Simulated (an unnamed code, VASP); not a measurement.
# Bi2Te3 in VASP and in the unnamed code

```
Bi Te
1.0
     2.22407    1.28407   10.68361
    -2.22407    1.28407   10.68361
     0.00000   -2.56813   10.68361
Bi Te
2 3
Direct
  0.39742 0.39742 0.39742
  0.60258 0.60258 0.60258
  0.00000 0.00000 0.00000
  0.21562 0.21562 0.21562
  0.78438 0.78438 0.78438
```

Alike in both runs: task relaxation of cell and atoms; functional PBE; k mesh 9 × 9 × 9; occupations gaussian, width 0.02 eV; no spin polarisation.

|  | VASP | unnamed code |
| --- | --- | --- |
| version | VASP 6.6.1 | unnamed code |
| potentials or method | VASP PAW PBE potentials, release 64 (Bi_d, Te) | scalar-relativistic, plane waves, PAW |
| plane-wave cutoff (eV) | 600 | 420 |
| valence electrons in the cell | 48 | 78 |

```csv
,VASP,unnamed code,unnamed code less VASP
"gap on the k mesh at the Fermi level, each at its own relaxed structure (eV)",0.52,0.52,+0.008
relaxed volume (Å³/atom),36.61,36.61,-0.002
relaxed length of the cell vector where the two differ most in proportion (Å),10.988,10.988,-0.0005
```

VASP's potentials hold 48 valence electrons a cell and the unnamed code's 78, so a difference there can come from the potentials and not from the codes.

Neither program's run includes spin-orbit coupling.

Cost of the runs:

|  | VASP | unnamed code |
| --- | --- | --- |
| wall time | not given | 97 s |
| run on | 4 cores (one MPI rank each) | 1 thread |
| processor | virtual AMD Turin | Intel Xeon at 2.7 GHz |
| launch command | `mpirun -np 4 vasp_std > vasp.out` | `dft run input.yaml --threads 1 --pin off --max-ram 2560MiB --backend cpu --events-out ev --progress --plain --runs-dir out` |

Each time is that of a single run on a host shared with other jobs, which can slow it. The unnamed code's time covers its whole relaxation, of 2 steps. The unnamed code was a development build.
